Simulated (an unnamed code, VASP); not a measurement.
## One calculation of SnSe, two programs

```
Sn Se
1.0
     3.92049    0.00000    0.00000
    -1.96025    3.39524    0.00000
     0.00000    0.00000   24.87122
Sn Se
1 1
Direct
  0.33333 0.66667 0.34143
  0.66667 0.33333 0.40383
```

Alike in both runs: functional PBE; k mesh 6 × 6 × 1; occupations gaussian, width 0.1 eV; no spin polarisation.

The unnamed code relaxed the structure, and its values are those at the end. VASP's run is a single point on that final structure, the one shown.

|  | VASP | unnamed code |
| --- | --- | --- |
| version | VASP 6.6.1 | unnamed code |
| potentials or method | VASP PAW PBE potentials, release 64 (Sn_d, Se), cutoff 400 eV | scalar-relativistic, plane waves, PAW |
| valence electrons in the cell | 20 | 30 |

The unnamed code gave:

| Item | Value |
| --- | --- |
| gap on the k mesh at the Fermi level (eV) | 2.29 |
| least direct gap on the mesh (eV) | 2.47 |
| rms of the force components (eV/Å) | 0.001 |

Problem. What did VASP give for the same quantities?

Solution. gap on the k mesh at the Fermi level (eV): 2.27; least direct gap on the mesh (eV): 2.45; rms of the force components (eV/Å): 0.019.

VASP's potentials hold 20 valence electrons a cell and the unnamed code's 30, so a difference there can come from the potentials and not from the codes. The unnamed code's warnings: slab cell height set.

Run times:

|  | unnamed code | VASP |
| --- | --- | --- |
| wall time | 18 s | not given |
| run on | 4 threads | 1 core |
| processor | Arm Neoverse V1 | AMD EPYC 9R45 (Zen 5) |
| launch command | `dft run input.yaml --threads 4 --pin off --max-ram 11264MiB --backend cpu --events-out ev --progress --plain --runs-dir out` | `mpirun -np 1 vasp_std > vasp.out` |

Each run was timed once on a host shared with other jobs, which can slow it. The unnamed code's time covers its whole relaxation, of 10 steps. The unnamed code was a development build. These times show the scale of the cost.
